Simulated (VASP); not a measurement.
# AcAs (F-43m) in VASP: notebook, part 2 of 2

VASP 6.6.1.

## 4. Single point, LDA

This run uses another cell than the first one, of 43.83 Å³/atom.

INCAR

```
PREC     = Accurate       # precision mode
ENCUT    = 500            # plane-wave cutoff, eV
EDIFF    = 1E-6           # SCF threshold, eV
ISMEAR   = 0              # smearing method
SIGMA    = 0.05           # smearing width, eV
LREAL    = False          # projectors in reciprocal space
LASPH    = True           # aspherical terms in the spheres
NELM     = 200            # most SCF steps
ALGO     = Normal         # electronic algorithm
ISIF     = 2              # what is computed and relaxed
LWAVE    = False          # write WAVECAR
LCHARG   = True           # write CHGCAR
LELF     = True           # ELF
LVHAR    = True         
NBANDS   = 15             # bands
GGA_COMPAT= False        
LMAXMIX  = 6              # l up to which the mixer works
```

KPOINTS

```
Automatic mesh
0
Gamma
  6 6 6
```

POSCAR

```
AcAs
1.0
    0.0000000000      3.5258435253      3.5258435253
    3.5258435253      0.0000000000      3.5258435253
    3.5258435253      3.5258435253      0.0000000000
Ac As
1 1
Direct
    0.0000000000      0.0000000000      0.0000000000
    0.2500000000      0.2500000000      0.2500000000
```

Potentials or basis: VASP PAW LDA potentials, release 64 (Ac, As).

Launch:

```sh
$ cat potpaw_LDA.64/Ac/POTCAR potpaw_LDA.64/As/POTCAR > POTCAR
$ mpirun -np 1 vasp_std > vasp.out
```

OUTCAR:

```text
PREC = Accurate
   ENCUT = 500
   EDIFF = 1E-6
   ISMEAR = 0
   LREAL = False
   LASPH = True
   NELM = 200
   ISIF = 2

 ion  position               nearest neighbor table
   1  0.000  0.000  0.000-   2 3.05   2 3.05   2 3.05   2 3.05
   2  0.250  0.250  0.250-   1 3.05   1 3.05   1 3.05   1 3.05

  LATTYP: Found a face centered cubic cell.
 ALAT       =     7.0516870506

  Lattice vectors:

 A1 = (   0.0000000000,   3.5258435253,   3.5258435253)
 A2 = (   3.5258435253,   0.0000000000,   3.5258435253)
 A3 = (   3.5258435253,   3.5258435253,   0.0000000000)

Analysis of symmetry for initial positions (statically):
=====================================================================
 Subroutine PRICEL returns:
 Original cell was already a primitive cell.

 Routine SETGRP: Setting up the symmetry group for a
 face centered cubic supercell.

 Subroutine GETGRP returns: Found 24 space group operations
 (whereof 24 operations were pure point group operations)
 out of a pool of 48 trial point group operations.

The static configuration has the point symmetry T_d .

Analysis of symmetry for dynamics (positions and initial velocities):
=====================================================================
 Subroutine PRICEL returns:
 Original cell was already a primitive cell.

 Routine SETGRP: Setting up the symmetry group for a
 face centered cubic supercell.

 Subroutine GETGRP returns: Found 24 space group operations
 (whereof 24 operations were pure point group operations)
 out of a pool of 48 trial point group operations.

The dynamic configuration has the point symmetry T_d .

 Subroutine INISYM returns: Found 24 space group operations
 (whereof 24 operations are pure point group operations),
 and found     1 'primitive' translations

----------------------------------------------------------------------------------------

                                     Primitive cell

  volume of cell :      87.6636

  direct lattice vectors                    reciprocal lattice vectors
     0.000000000  3.525843525  3.525843525    -0.141810037  0.141810037  0.141810037
     3.525843525  0.000000000  3.525843525     0.141810037 -0.141810037  0.141810037
     3.525843525  3.525843525  0.000000000     0.141810037  0.141810037 -0.141810037

  length of vectors
     4.986295732  4.986295732  4.986295732     0.245622189  0.245622189  0.245622189

  position of ions in fractional coordinates (direct lattice)
     0.000000000  0.000000000  0.000000000
     0.250000000  0.250000000  0.250000000

  ion indices of the primitive-cell ions
   primitive index   ion index
                 1           1
                 2           2

----------------------------------------------------------------------------------------

 KPOINTS: Automatic mesh

Automatic generation of k-mesh.
 Grid dimensions read from file:
 generate k-points for:    6    6    6

 Generating k-lattice:

  Cartesian coordinates                     Fractional coordinates (reciprocal lattice)
    -0.023635006  0.023635006  0.023635006     0.166666667  0.000000000  0.000000000
     0.023635006 -0.023635006  0.023635006     0.000000000  0.166666667  0.000000000
     0.023635006  0.023635006 -0.023635006     0.000000000  0.000000000  0.166666667

  Length of vectors
     0.040937031  0.040937031  0.040937031

  Shift w.r.t. Gamma in fractional coordinates (k-lattice)
     0.000000000  0.000000000  0.000000000

 Subroutine IBZKPT returns following result:
 ===========================================

 Found     16 irreducible k-points:

 Following reciprocal coordinates:
            Coordinates               Weight
  0.000000  0.000000  0.000000      1.000000
  0.166667  0.000000  0.000000      8.000000
  0.333333  0.000000  0.000000      8.000000
  0.500000  0.000000  0.000000      4.000000
  0.166667  0.166667  0.000000      6.000000
  0.333333  0.166667  0.000000     24.000000
[... 8 lines left out ...]
 -0.333333  0.333333  0.166667     24.000000
 -0.333333  0.500000  0.166667     12.000000
   k-points           NKPTS =     16   k-points in BZ     NKDIM =     16   number of bands    NBANDS=     15
   number of dos      NEDOS =    301   number of ions     NIONS =      2
   total plane-waves  NPLWV =  46656
   dimension x,y,z NGX =    36 NGY =   36 NGZ =   36
   dimension x,y,z NGXF=    72 NGYF=   72 NGZF=   72
   ions per type =               1   1
   NGX,Y,Z   is equivalent  to a cutoff of  12.00, 12.00, 12.00 a.u.
   NGXF,Y,Z  is equivalent  to a cutoff of  24.01, 24.01, 24.01 a.u.
 SYSTEM =  unknown system
   PREC   = accura    normal or accurate (medium, high low for compatibility)
   ISTART =      0    job   : 0-new  1-cont  2-samecut
   ICHARG =      2    charge: 1-file 2-atom 10-const
   ISPIN  =      1    spin polarized calculation?
   LNONCOLLINEAR =      F non collinear calculations
   LSORBIT =      F    spin-orbit coupling
   LASPH  =      T    aspherical Exc in radial PAW
   ENCUT  =  500.0 eV  36.75 Ry    6.06 a.u.   9.09  9.09  9.09*2*pi/ulx,y,z
   NELM   =    200;   NELMIN=  2; NELMDL= -5     # of ELM steps
   EDIFF  = 0.1E-05   stopping-criterion for ELM
   LREAL  =      F    real-space projection
   EDIFFG = 0.1E-04   stopping-criterion for IOM
   NSW    =      0    number of steps for IOM
   IBRION =     -1    ionic relax: 0-MD 1-quasi-New 2-CG
   NFREE  =      0    steps in history (QN), initial steepest desc. (CG)
   ISIF   =      2    stress and relaxation
   ISYM   =      2    0-nonsym 1-usesym 2-fastsym
   POTIM  = 0.5000    time-step for ionic-motion
   TEBEG  =    0.0;   TEEND  =   0.0 temperature during run
   PSTRESS=    0.0 pullay stress
   NELECT =      16.0000    total number of electrons
   NUPDOWN=      -1.0000    fix difference up-down
   EMIN   =  10.00;   EMAX   =-10.00  energy-range for DOS
[... 5 lines left out ...]
     AMIX     =   0.40;   BMIX     =  1.00
     AMIX_MAG =   1.60;   BMIX_MAG =  1.00
  volume/ion in A,a.u.               =      43.83       295.79
  Fermi-wavevector in a.u.,A,eV,Ry     =   0.928628  1.754853 11.732984  0.862350
  Thomas-Fermi vector in A             =   2.054825
   LORBIT       =      0    0 simple, 1 ext, 2 COOP (PROOUT), +10 PAW based schemes
   GGA     = CA    functional components
   LHFCALC =     F    Hartree Fock is set to
   AEXX    =    0.0000 exact exchange contribution
   IVDW    =     0    specifies the selected vdW correction
   LEPSILON=     F    determine dielectric tensor
   LRPA    =     F    only Hartree local field effects (RPA)
 non-spin polarized calculation
 Gauss-broadening in eV      SIGMA  =   0.05
  energy-cutoff  :      500.00
  volume of cell :       87.66
 maximum number of plane-waves:      2252
   NGX = 19   NGY = 19   NGZ = 19

 number of electron      16.0000000 magnetization

 Free energy of the ion-electron system (eV)
  ---------------------------------------------------
  ext. energy  EPLUGINS =         0.00000000
  ---------------------------------------------------
  free energy    TOTEN  =       -11.85216864 eV

  energy without entropy =      -11.85216864  energy(sigma->0) =      -11.85216864

 E-fermi :   2.6864     XC(G=0):  -8.2991

 val. band max:        2.3970593166   @ k =  -0.3333   0.5000   0.1667
 cond. band min:       3.3168057361   @ k =   0.0000   0.0000   0.0000
 fundamental gap:      0.9197464195
 Fermi energy:         2.6863880227

 k-point     1 :       0.0000    0.0000    0.0000
  band No.  band energies     occupation
      1     -32.2326      2.00000
      2     -11.9742      2.00000
      3     -11.9742      2.00000
      4     -11.9742      2.00000
      5      -6.7549      2.00000
      6       1.2454      2.00000
      7       1.2454      2.00000
      8       1.2454      2.00000
      9       3.3168      0.00000
     10       5.4923      0.00000
     11       5.4923      0.00000
     12       6.9460      0.00000
     13       6.9460      0.00000
     14       6.9460      0.00000
     15       8.3807      0.00000
[... 253 lines left out ...]
 k-point    16 :      -0.3333    0.5000    0.1667
  band No.  band energies     occupation
      1     -32.2252      2.00000
      2     -12.2956      2.00000
      3     -12.0943      2.00000
      4     -12.0642      2.00000
      5      -5.9546      2.00000
      6       0.7352      2.00000
      7       1.7435      2.00000
      8       2.3971      2.00000
      9       3.7690      0.00000
     10       5.2290      0.00000
     11       6.3110      0.00000
     12       6.5564      0.00000
     13       7.6662      0.00000
     14       7.7401      0.00000
     15       7.9028      0.00000

------------------------ aborting loop because EDIFF is reached ----------------------------------------

  FORCE on cell =-STRESS in cart. coord.  units (eV):
  Direction    XX          YY          ZZ          XY          YZ          ZX
  --------------------------------------------------------------------------------------
  -------------------------------------------------------------------------------------
  Total       -1.2840739     -1.2840739     -1.2840739     -0.0000000      0.0000000      0.0000000
  in kB      -23.4682923    -23.4682923    -23.4682923     -0.0000000      0.0000000      0.0000000
  external PRESSURE =     -23.4682923 kB  Pullay stress =       0.0000000 kB

 VOLUME and BASIS-vectors are now :
 -----------------------------------------------------------------------------
  energy-cutoff  :      500.00
  volume of cell :       87.66
      direct lattice vectors                 reciprocal lattice vectors
     0.000000000  3.525843525  3.525843525    -0.141810037  0.141810037  0.141810037
     3.525843525  0.000000000  3.525843525     0.141810037 -0.141810037  0.141810037
     3.525843525  3.525843525  0.000000000     0.141810037  0.141810037 -0.141810037

 POSITION                                       TOTAL-FORCE (eV/Angst)
 -----------------------------------------------------------------------------------
      0.00000      0.00000      0.00000        -0.000000     -0.000000     -0.000000
      1.76292      1.76292      1.76292         0.000000      0.000000      0.000000
 -----------------------------------------------------------------------------------
    total drift:                               -0.000000     -0.000000      0.000000

  FREE ENERGIE OF THE ION-ELECTRON SYSTEM (eV)
  ---------------------------------------------------
  free  energy   TOTEN  =       -11.8521686431 eV

  energy  without entropy=      -11.8521686431  energy(sigma->0) =      -11.85216864
```

Run time: 29 s. Hardware: 1 thread of AMD EPYC 7R43 (Zen 3), shared host; peak memory 0.16 GiB.

What came out:

```
Free energy            : -11.8522 eV
Pressure               : -2.3 GPa
Band gap on the k mesh : 0.92 eV (least direct gap 1.37 eV)
```

Levels at points of the mesh, in eV from the valence-band top:
| k point | band 6 | band 7 | band 8 | band 9 | band 10 | band 11 |
| --- | --- | --- | --- | --- | --- | --- |
| (0.00, 0.00, 0.00) | -1.15 | -1.15 | -1.15 | 0.92 | 3.10 | 3.10 |
| (0.50, 0.00, 0.00) | -1.33 | -0.78 | -0.78 | 2.79 | 3.19 | 3.40 |
| (0.50, 0.50, 0.00) | -2.05 | -0.01 | -0.01 | 1.42 | 2.86 | 4.19 |

Caveat: spin-orbit coupling is left out, which moves the levels of the heavy elements.

## 5. Overview

```csv
level,potentials or basis,cell,gap on the mesh (eV),pressure (GPa)
PBE,"VASP PAW PBE potentials, release 64 (Ac, As)","a = 4.953 Å, angles 60.0°, 2 atoms",1.11,0.8
PBEsol,"VASP PAW PBE potentials, release 64 (Ac, As)","a = 4.986 Å, angles 60.0°, 2 atoms",0.99,-1.4
LDA,"VASP PAW LDA potentials, release 64 (Ac, As)","a = 4.986 Å, angles 60.0°, 2 atoms",0.92,-2.3
```

Alike in all rows: task single point; no spin polarisation; k mesh 6 × 6 × 6; cutoff (eV) 500; smearing gaussian 0.05 eV.

Caveats: spin-orbit coupling is left out, which moves the levels of the heavy elements; the PAW data sets were made with another functional, which shifts forces and pressure a little (at least some runs).

Total energies depend on the potentials used, so only differences within one code and one set of settings carry meaning.
